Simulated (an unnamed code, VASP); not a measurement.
## Te2Mo: VASP beside the unnamed code

```
Te Mo
1.0
     0.00000    3.36762    3.36762
     3.36762    0.00000    3.36762
     3.36762    3.36762    0.00000
Te Mo
2 1
Direct
  0.25000 0.25000 0.25000
  0.75000 0.75000 0.75000
  0.00000 0.00000 0.00000
```

Change from the starting cell: species swapped into the BaCl2 type (Fm-3m, No. 225).

Alike in both runs: functional PBE; k mesh 12 × 12 × 12; occupations gaussian, width 0.1 eV; collinear spin.

The unnamed code relaxed the structure, and its values are those at the end. VASP's run is a single point on that final structure, the one shown.

|  | VASP | unnamed code |
| --- | --- | --- |
| version | VASP 6.6.1 | unnamed code |
| potentials or method | VASP PAW PBE potentials, release 64 (Te, Mo_sv), cutoff 500 eV | scalar-relativistic, plane waves, PAW |
| valence electrons in the cell | 26 | 46 |

```tsv
	VASP	unnamed code	unnamed code less VASP
gap on the k mesh at the Fermi level (eV)	none	none	-
pressure (GPa)	0.0	0.0	+0.02
net moment per atom (μB)	0.54	0.55	+0.002
size of the moment on the site where the two differ most (μB)	1.35	1.30	-0.057
```

Site moments also hang on the region over which each program counts them. A gap of «none» marks a metal or a gap that the smearing closes. VASP's potentials hold 26 valence electrons a cell and the unnamed code's 46, so a difference there can come from the potentials and not from the codes.

Spin-orbit coupling is off throughout.

Run times:

|  | VASP | unnamed code |
| --- | --- | --- |
| wall time | not given | 243 s |
| run on | 1 core | 1 thread |
| processor | Intel Xeon Platinum 8488C (Sapphire Rapids) | AMD EPYC (Zen 3) |
| launch command | `mpirun -np 1 vasp_std > vasp.out` | `dft run input.yaml --threads 1 --pin off --max-ram 2560MiB --backend cpu --events-out ev --progress --plain --runs-dir out` |

Each run was timed once on a host shared with other jobs, which can slow it. The unnamed code's time covers its whole relaxation, of 5 steps. The unnamed code was a development build.
